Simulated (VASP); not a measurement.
Wanted: the native input for a VASP 6.6.1 run.

```yaml
Task: relaxation of cell and atoms
Functional: PBE
Potentials_or_basis: VASP PAW PBE potentials, release 64 (Y_sv, Hf_pv, Ge_d)
Cutoff: 600 eV
k_mesh: 6 × 6 × 4
Occupations: gaussian, width 0.1 eV
Spin: no spin polarisation
Dipole_correction: no
Further_INCAR_settings: ALGO = Normal; EDIFF = 1e-06; IBRION = 2; EDIFFG = -0.04; NSW = 90; ISIF = 3
```

The structure of YHf2Ge3 lies in POSCAR:

```
YHf2Ge3
1.0
    5.7222989230      0.0000000000      0.0000000000
   -2.8611494615      4.9556562354      0.0000000000
    0.0000000000      0.0000000000      4.4939869274
Y Hf Ge
1 2 3
Direct
    0.0000000000      0.0000000000      0.0000000000
    0.3333333333      0.6666666667      0.0000000000
    0.6666666667      0.3333333333      0.0000000000
    0.5000000000      0.0000000000      0.5000000000
    0.5000000000      0.5000000000      0.5000000000
    0.0000000000      0.5000000000      0.5000000000
```

The cell was generated, and may not be a known phase.

The input as run:

INCAR

```
SYSTEM = YHf2Ge3
ALGO = Normal
EDIFF = 1E-6
EDIFFG = -0.04
ENCUT = 600
GGA = PE
IBRION = 2
ISIF = 3
ISMEAR = 0
LASPH = .TRUE.
LCHARG = .FALSE.
LREAL = .FALSE.
LWAVE = .FALSE.
NELM = 80
NSW = 90
PREC = Accurate
SIGMA = 0.1
```

KPOINTS

```
k-points
0
G
  6 6 4
  0 0 0
```

Potentials or basis: VASP PAW PBE potentials, release 64 (Y_sv, Hf_pv, Ge_d).

Command:

```bash
$ cat potpaw_PBE.64/Y_sv/POTCAR potpaw_PBE.64/Hf_pv/POTCAR potpaw_PBE.64/Ge_d/POTCAR > POTCAR
$ mpirun -np 1 vasp_std > vasp.out
```

It gave:

```json
{
 "Relaxed volume": "21.48 Å³/atom",
 "Relaxed cell": "a = 5.843 Å, b = 5.843 Å, c = 4.359 Å, α = 90.00°, β = 90.00°, γ = 120.00°",
 "Space group after relaxing (to 0.1 Å)": "P6/mmm (No. 191)",
 "Energy gained by relaxing": "5.7 meV/atom",
 "Ionic steps": "7",
 "Pressure after relaxing": "-0.2 GPa",
 "Band gap on the k mesh": "zero (an odd number of electrons rules out a gap without spin polarisation)"
}
```

Caveat: spin-orbit coupling is left out, which moves the levels of the heavy elements; an odd number of electrons without spin polarisation forces a metal; a magnetic or distorted state may lie lower.

It took 20 min on 1 thread of Intel Xeon 8259CL, with other jobs on the host, peak memory 0.38 GiB.
